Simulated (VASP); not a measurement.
# Al3N in VASP: further runs

The runs below take Al3N through single point, with PBE.

All numbers are computed with VASP 6.6.1; they aren't measurements. Logs are shortened: lines on timing, memory, paths and dates and some standing lists are left out, and cuts for length are marked.

## 1. The cell of the first run

The cell holds a slab with vacuum, 4 atoms: a = 2.857 Å, b = 2.857 Å, c = 21.175 Å, α = 90.00°, β = 90.00°, γ = 90.00°.

## 2. Single point, PBE, collinear spin, ferromagnetic start

INCAR reads:

```
SYSTEM = Al3N
  PREC = Accurate
  ENCUT = 520
  EDIFF = 1E-6
  ISMEAR = 0
  SIGMA = 0.1
  LREAL = .False.
  LASPH = .True.
  NELM = 150
  ALGO = Normal
  ISIF = 2
  LWAVE = .False.
  LCHARG = .True.
  ISPIN = 2
  MAGMOM = 0 0 0 3
  LORBIT = 11
  LDIPOL = .True.
  IDIPOL = 3
  DIPOL = 0.5 0.5 0.355
  GGA = PE
  LELF = .True.
  LVHAR = .True.
  LVACPOTAV = .True.
  NBANDS = 19
```

KPOINTS reads:

```
regular mesh
0
Gamma
  9 9 1
  0 0 0
```

POSCAR reads:

```
Al3N
1.0
    2.8567582918      0.0000000000      0.0000000000
    0.0000000000      2.8567582918      0.0000000000
    0.0000000000      0.0000000000     21.1746954317
Al N
3 1
Direct
    0.5000000000      0.5000000000      0.1889047242
    0.0000000000      0.0000000000      0.2873641967
    0.5000000000      0.5000000000      0.3860596464
    0.5000000000      0.6666666667      0.5593797309
```

Potentials or basis: VASP PAW PBE potentials, release 64 (Al, N).

The run is started by

```console
$ cat potpaw_PBE.64/Al/POTCAR potpaw_PBE.64/N/POTCAR > POTCAR
$ mpirun -np 1 vasp_std > vasp.out
```

OUTCAR:

```text
SYSTEM = Al3N
   PREC = Accurate
   ENCUT = 520
   EDIFF = 1E-6
   ISMEAR = 0
   LREAL = .False.
   LASPH = .True.
   NELM = 150
   ISIF = 2
   ISPIN = 2
   LORBIT = 11
   GGA = PE

 ion  position               nearest neighbor table
   1  0.500  0.500  0.189-   2 2.90   2 2.90   2 2.90   2 2.90
   2  0.000  0.000  0.287-   1 2.90   1 2.90   1 2.90   1 2.90   3 2.91   3 2.91   3 2.91   3 2.91

   3  0.500  0.500  0.386-   2 2.91   2 2.91   2 2.91   2 2.91
   4  0.500  0.667  0.559-

  LATTYP: Found a simple tetragonal cell.
 ALAT       =     2.8567582918
 C/A-ratio  =     7.4121410595

  Lattice vectors:

 A1 = (   2.8567582918,   0.0000000000,   0.0000000000)
 A2 = (   0.0000000000,   2.8567582918,   0.0000000000)
 A3 = (   0.0000000000,   0.0000000000,  21.1746954317)

Analysis of symmetry for initial positions (statically):
=====================================================================
 Subroutine PRICEL returns:
 Original cell was already a primitive cell.

 Routine SETGRP: Setting up the symmetry group for a
 simple tetragonal supercell.

 Subroutine GETGRP returns: Found  2 space group operations
 (whereof  2 operations were pure point group operations)
 out of a pool of 16 trial point group operations.

The static configuration has the point symmetry C_1h.

Analysis of symmetry for dynamics (positions and initial velocities):
=====================================================================
 Subroutine PRICEL returns:
 Original cell was already a primitive cell.

 Routine SETGRP: Setting up the symmetry group for a
 simple tetragonal supercell.

 Subroutine GETGRP returns: Found  2 space group operations
 (whereof  2 operations were pure point group operations)
 out of a pool of 16 trial point group operations.

The dynamic configuration has the point symmetry C_1h.

Analysis of structural, dynamic, and magnetic symmetry:
=====================================================================
 Subroutine PRICEL returns:
 Original cell was already a primitive cell.

 Routine SETGRP: Setting up the symmetry group for a
 simple tetragonal supercell.

 Subroutine GETGRP returns: Found  2 space group operations
 (whereof  2 operations were pure point group operations)
 out of a pool of 16 trial point group operations.

The overall configuration has the point symmetry C_1h.

 Subroutine INISYM returns: Found  2 space group operations
 (whereof  2 operations are pure point group operations),
 and found     1 'primitive' translations

----------------------------------------------------------------------------------------

                                     Primitive cell

  volume of cell :     172.8081

  direct lattice vectors                    reciprocal lattice vectors
     2.856758292  0.000000000  0.000000000     0.350047116  0.000000000  0.000000000
     0.000000000  2.856758292  0.000000000     0.000000000  0.350047116  0.000000000
     0.000000000  0.000000000 21.174695432     0.000000000  0.000000000  0.047226181

  length of vectors
     2.856758292  2.856758292 21.174695432     0.350047116  0.350047116  0.047226181

  position of ions in fractional coordinates (direct lattice)
     0.500000000  0.500000000  0.188904724
     0.000000000  0.000000000  0.287364197
     0.500000000  0.500000000  0.386059646
     0.500000000  0.666666667  0.559379731

  ion indices of the primitive-cell ions
   primitive index   ion index
                 1           1
                 2           2
                 3           3
                 4           4

----------------------------------------------------------------------------------------

 KPOINTS: regular mesh

Automatic generation of k-mesh.
 Grid dimensions read from file:
 generate k-points for:    9    9    1

 Generating k-lattice:

  Cartesian coordinates                     Fractional coordinates (reciprocal lattice)
     0.038894124  0.000000000  0.000000000     0.111111111  0.000000000  0.000000000
     0.000000000  0.038894124  0.000000000     0.000000000  0.111111111  0.000000000
     0.000000000  0.000000000  0.047226181     0.000000000  0.000000000  1.000000000

  Length of vectors
     0.038894124  0.038894124  0.047226181

  Shift w.r.t. Gamma in fractional coordinates (k-lattice)
     0.000000000  0.000000000  0.000000000

 Subroutine IBZKPT returns following result:
 ===========================================

 Found     25 irreducible k-points:

 Following reciprocal coordinates:
            Coordinates               Weight
  0.000000  0.000000  0.000000      1.000000
  0.111111  0.000000  0.000000      2.000000
  0.000000  0.111111  0.000000      2.000000
  0.222222  0.000000  0.000000      2.000000
  0.000000  0.222222  0.000000      2.000000
  0.333333  0.000000  0.000000      2.000000
[... 16 lines left out ...]
  0.444444  0.333333  0.000000      4.000000
 -0.333333  0.444444  0.000000      4.000000
   k-points           NKPTS =     25   k-points in BZ     NKDIM =     25   number of bands    NBANDS=     19
   number of dos      NEDOS =    301   number of ions     NIONS =      4
   total plane-waves  NPLWV =  92160
   dimension x,y,z NGX =    24 NGY =   24 NGZ =  160
   dimension x,y,z NGXF=    48 NGYF=   48 NGZF=  320
   ions per type =               3   1
   NGX,Y,Z   is equivalent  to a cutoff of  13.97, 13.97, 12.56 a.u.
   NGXF,Y,Z  is equivalent  to a cutoff of  27.93, 27.93, 25.12 a.u.
 SYSTEM =  Al3N
   PREC   = accura    normal or accurate (medium, high low for compatibility)
   ISTART =      0    job   : 0-new  1-cont  2-samecut
   ICHARG =      2    charge: 1-file 2-atom 10-const
   ISPIN  =      2    spin polarized calculation?
   LNONCOLLINEAR =      F non collinear calculations
   LSORBIT =      F    spin-orbit coupling
   LASPH  =      T    aspherical Exc in radial PAW
   ENCUT  =  520.0 eV  38.22 Ry    6.18 a.u.   5.31  5.31 39.37*2*pi/ulx,y,z
   NELM   =    150;   NELMIN=  2; NELMDL= -5     # of ELM steps
   EDIFF  = 0.1E-05   stopping-criterion for ELM
   LREAL  =      F    real-space projection
   EDIFFG = 0.1E-04   stopping-criterion for IOM
   NSW    =      0    number of steps for IOM
   IBRION =     -1    ionic relax: 0-MD 1-quasi-New 2-CG
   NFREE  =      0    steps in history (QN), initial steepest desc. (CG)
   ISIF   =      2    stress and relaxation
   ISYM   =      2    0-nonsym 1-usesym 2-fastsym
   POTIM  = 0.5000    time-step for ionic-motion
   TEBEG  =    0.0;   TEEND  =   0.0 temperature during run
   PSTRESS=    0.0 pullay stress
   NELECT =      14.0000    total number of electrons
   NUPDOWN=      -1.0000    fix difference up-down
   EMIN   =  10.00;   EMAX   =-10.00  energy-range for DOS
   EFERMI =   0.00;   METHOD = LEGACY
   ISMEAR =     0;   SIGMA  =   0.10  broadening in eV -4-tet -1-fermi 0-gaus
   EFERMI_NEDOS =   21; number of points for ismear=-14 and -15
   IALGO  =     38    algorithm
   IMIX   =      4    mixing-type and parameters
     AMIX     =   0.40;   BMIX     =  1.00
     AMIX_MAG =   1.60;   BMIX_MAG =  1.00
  volume/ion in A,a.u.               =      43.20       291.54
  Fermi-wavevector in a.u.,A,eV,Ry     =   0.708374  1.338633  6.827324  0.501794
  Thomas-Fermi vector in A             =   1.794673
   LORBIT       =     11    0 simple, 1 ext, 2 COOP (PROOUT), +10 PAW based schemes
   GGA     = PE    functional components
   LHFCALC =     F    Hartree Fock is set to
   AEXX    =    0.0000 exact exchange contribution
   IVDW    =     0    specifies the selected vdW correction
   LEPSILON=     F    determine dielectric tensor
   LRPA    =     F    only Hartree local field effects (RPA)
 spin polarized calculation
 Gauss-broadening in eV      SIGMA  =   0.10
  energy-cutoff  :      520.00
  volume of cell :      172.81
 maximum number of plane-waves:      4683
 NGX is ok and might be reduce to    24

 dipolmoment           0.000000      0.000000     -0.010591 electrons x Angstroem

 number of electron      13.9999999 magnetization       2.9144122

 dipolmoment           0.000000      0.000000      0.074933 electrons x Angstroem

 Free energy of the ion-electron system (eV)
  ---------------------------------------------------
  ext. energy  EPLUGINS =         0.00000000
  ---------------------------------------------------
  free energy    TOTEN  =       -13.29246626 eV

  energy without entropy =      -13.28466543  energy(sigma->0) =      -13.28856585

 E-fermi :  -0.7142     XC(G=0):  -4.7545

 val. band max:       -0.7360954483   @ k =   0.4444   0.0000   0.0000
 cond. band min:      -0.6384782727   @ k =   0.3333   0.0000   0.0000
 fundamental gap:      0.0976171756
 Fermi energy:        -0.7142119378

 spin component 1

 k-point     1 :       0.0000    0.0000    0.0000
  band No.  band energies     occupation
      1     -15.2664      1.00000
      2     -11.1346      1.00000
      3      -8.9561      1.00000
      4      -5.7492      1.00000
      5      -3.7720      1.00000
      6      -2.5169      1.00000
[... 505 lines left out ...]
      6      -3.3057      1.00000
[... 11 lines left out ...]
     18       6.9027      0.00000
     19       8.0675      0.00000

 [... further k-points ...]

 spin component 2

 k-point     1 :       0.0000    0.0000    0.0000
  band No.  band energies     occupation
      1     -11.1397      1.00000
      2     -10.9993      1.00000
      3      -8.9536      1.00000
      4      -5.7382      1.00000
      5      -2.7424      1.00000
      6      -0.0771      0.00000
[... 505 lines left out ...]
      6      -0.4964      0.00104
[... 11 lines left out ...]
     18       6.9272      0.00000
     19       8.0707      0.00000

 [... further k-points ...]

------------------------ aborting loop because EDIFF is reached ----------------------------------------

  FORCE on cell =-STRESS in cart. coord.  units (eV):
  Direction    XX          YY          ZZ          XY          YZ          ZX
  --------------------------------------------------------------------------------------
  -------------------------------------------------------------------------------------
  Total       -1.4652170     -1.4746009      0.1188550      0.0000000     -0.0157857      0.0000000
  in kB      -13.5846475    -13.6716494      1.1019551      0.0000000     -0.1463560      0.0000000
  external PRESSURE =      -8.7181139 kB  Pullay stress =       0.0000000 kB

 VOLUME and BASIS-vectors are now :
 -----------------------------------------------------------------------------
  energy-cutoff  :      520.00
  volume of cell :      172.81
      direct lattice vectors                 reciprocal lattice vectors
     2.856758292  0.000000000  0.000000000     0.350047116  0.000000000  0.000000000
     0.000000000  2.856758292  0.000000000     0.000000000  0.350047116  0.000000000
     0.000000000  0.000000000 21.174695432     0.000000000  0.000000000  0.047226181

 POSITION                                       TOTAL-FORCE (eV/Angst)
 -----------------------------------------------------------------------------------
      1.42838      1.42838      4.00000         0.000000      0.000420     -0.129420
      0.00000      0.00000      6.08485         0.000000     -0.000911      0.009064
      1.42838      1.42838      8.17470         0.000000      0.004920      0.225736
      1.42838      1.90451     11.84470         0.000000     -0.004429     -0.105381
 -----------------------------------------------------------------------------------
    total drift:                                0.000000      0.000210     -0.000202

  FREE ENERGIE OF THE ION-ELECTRON SYSTEM (eV)
  ---------------------------------------------------
  free  energy   TOTEN  =       -13.2924662598 eV

  energy  without entropy=      -13.2846654319  energy(sigma->0) =      -13.28856585

 vacuum level on the upper side and lower side of the slab         5.177         3.516

 total charge

# of ion       s       p       d       tot
------------------------------------------
    1        0.473   0.287   0.000   0.761
    2        0.426   0.330   0.000   0.756
    3        0.474   0.282   0.000   0.756
    4        1.360   1.932   0.000   3.292
--------------------------------------------------
tot          2.734   2.832   0.000   5.566

 magnetization (x)

# of ion       s       p       d       tot
------------------------------------------
    1        0.001   0.000   0.000   0.001
    2        0.001   0.000   0.000   0.001
    3        0.002  -0.002   0.000  -0.000
    4        0.047   1.878   0.000   1.925
--------------------------------------------------
tot          0.051   1.876   0.000   1.927
```

Wall time 1.9 min (1 thread of Intel Xeon 6975P-C (Granite Rapids), shared host); peak memory 0.42 GiB.

What came out:

```
Free energy                                           : -13.2925 eV
Largest force                                         : 0.226 eV/Å
Net moment                                            : 2.91 μB per cell
Site moments                                          : Al +0.00, -0.00 (each value once); N +1.93 μB
Valence electrons inside the program's atomic spheres : Al 0.76; N 3.29
```

Forces on the atoms (eV/Å):
```
Al   0.000  0.000 -0.129
Al   0.000 -0.001  0.009
Al   0.000  0.005  0.226
N    0.000 -0.004 -0.105
```

Levels at points of the mesh, in eV from the Fermi level:
Spin up:
```
           k point  band 6  band 7  band 8  band 9  band 10  band 11
(0.00, 0.00, 0.00)   -1.80   -1.19   -1.19    2.05     4.11     5.20
```
Spin down:
| k point | band 1 | band 2 | band 3 | band 4 | band 5 | band 6 | band 7 | band 8 | band 9 | band 10 |
| --- | --- | --- | --- | --- | --- | --- | --- | --- | --- | --- |
| (0.00, 0.00, 0.00) | -10.43 | -10.29 | -8.24 | -5.02 | -2.03 | 0.64 | 2.25 | 3.34 | 3.35 | 4.16 |

(Continued in part 2 of 2.)
